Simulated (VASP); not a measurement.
The system is Ge2Rh.

```
CELL_PARAMETERS angstrom
4.58681 0.00000 0.00000
-2.29341 3.97229 0.00000
0.00000 0.00000 2.67937
ATOMIC_POSITIONS crystal
Ge 0.33333 0.66667 0.50000
Ge 0.66667 0.33333 0.50000
Rh 0.00000 0.00000 0.00000
```

| Property | Result |
| --- | --- |
| Program | VASP 6.6.1 |
| Task | relaxation of cell and atoms |
| Functional | PBE |
| Potentials or basis | VASP PAW PBE potentials, release 64 (Ge_d, Rh_pv) |
| Cutoff | 500 eV |
| k mesh | 6 × 6 × 6 |
| Occupations | gaussian, width 0.1 eV |
| Spin | no spin polarisation |

At the start: pressure 1.3 GPa; volume 16.27 Å³/atom.

Problem. Where does the relaxation end?

Solution. Over 8 steps the energy falls by 18.9 meV/atom and the volume is 16.45 Å³/atom (+1.1 %); space group P6/mmm (No. 191, to 0.1 Å) before and after.

Step by step:
| step | energy change (eV) | largest force (eV/Å) | pressure (GPa) | volume (Å³) |
| --- | --- | --- | --- | --- |
| 1 | 0.0000 | 0.0000 | 1.32 | 48.82 |
| 2 | -0.0404 | 0.0000 | -0.75 | 49.75 |
| 3 | -0.0477 | 0.0000 | -1.85 | 50.21 |
| 4 | -0.0481 | 0.0000 | -2.13 | 50.34 |
| 5 | -0.0517 | 0.0000 | 1.11 | 48.93 |
| 6 | -0.0562 | 0.0000 | -0.33 | 49.51 |
| 7 | -0.0562 | 0.0000 | -0.39 | 49.53 |
| 8 | -0.0567 | 0.0000 | 0.01 | 49.34 |

Final structure:
```
Ge Rh
1.0
     4.49582    0.00000    0.00000
    -2.24791    3.89350    0.00000
     0.00000    0.00000    2.81847
Ge Rh
2 1
Direct
  0.33333 0.66667 0.50000
  0.66667 0.33333 0.50000
  0.00000 0.00000 0.00000
```

Caveat: the k points lie up to 0.37 Å⁻¹ apart in the final cell, too coarse for converged energies and pressures of a metal; an odd number of electrons without spin polarisation forces a metal; a magnetic or distorted state may lie lower.

Time and hardware: the PBE cell relaxation behind this (3 atoms in its input) took 2.6 min on one MPI rank of AMD EPYC 7R43 (Zen 3). Launch command: `mpirun -np 1 vasp_std > vasp.out`. The host was shared with other jobs, which can slow a run.
